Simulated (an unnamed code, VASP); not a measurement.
## PtSe2: VASP beside the unnamed code

```xyz
12
Lattice="7.5434 0.0000 0.0000 -3.7717 6.5328 0.0000 0.0000 0.0000 24.0554" Properties=species:S:1:pos:R:3 pbc="T T T"
Se    1.8859    1.0888    8.0000
Se    0.0000    4.3552    8.0000
Se    5.6576    1.0888    8.0000
Se    3.7717    4.3552    8.0000
Se    0.0078    2.1707   10.5701
Se   -1.8858    5.4561   10.5671
Se    3.7637    2.1709   10.5700
Se    1.8857    5.4461   10.5744
Pt   -0.0006    0.0004    9.2854
Pt   -1.8859    3.2663    9.2954
Pt    3.7723    0.0005    9.2854
Pt    1.8858    3.2665    9.2873
```

Alike in both runs: task single point; functional PBE; dispersion D3(BJ); k mesh 3 × 3 × 1; occupations gaussian, width 0.1 eV; no spin polarisation.

|  | VASP | unnamed code |
| --- | --- | --- |
| version | VASP 6.6.1 | unnamed code |
| potentials or method | VASP PAW PBE potentials, release 64 (Se, Pt) | scalar-relativistic, plane waves, PAW |
| plane-wave cutoff (eV) | 400 | 420 |
| valence electrons in the cell | 88 | 200 |

The unnamed code gave:

```
gap on the k mesh at the Fermi level (eV) : 1.64
least direct gap on the mesh (eV)         : 1.75
rms of the force components (eV/Å)        : 0.039
```

Problem. Estimate VASP's values.

Solution. gap on the k mesh at the Fermi level (eV): 1.63; least direct gap on the mesh (eV): 1.75; rms of the force components (eV/Å): 0.039.

VASP's potentials hold 88 valence electrons a cell and the unnamed code's 200, so a difference there can come from the potentials and not from the codes. The unnamed code's warnings: near symmetry operation missed by atoms.

Neither program's run includes spin-orbit coupling.

Time and hardware:

- unnamed code: 30 s of wall time on 4 threads of an Arm Neoverse V1, started by `dft run input.yaml --threads 4 --pin off --max-ram 10240MiB --backend cpu --events-out ev --progress --plain --runs-dir out`.

Each run was timed once on a shared host, so it is rough. A run may also have computed things that aren't shown. The unnamed code was a development build. These times show the scale of the cost.
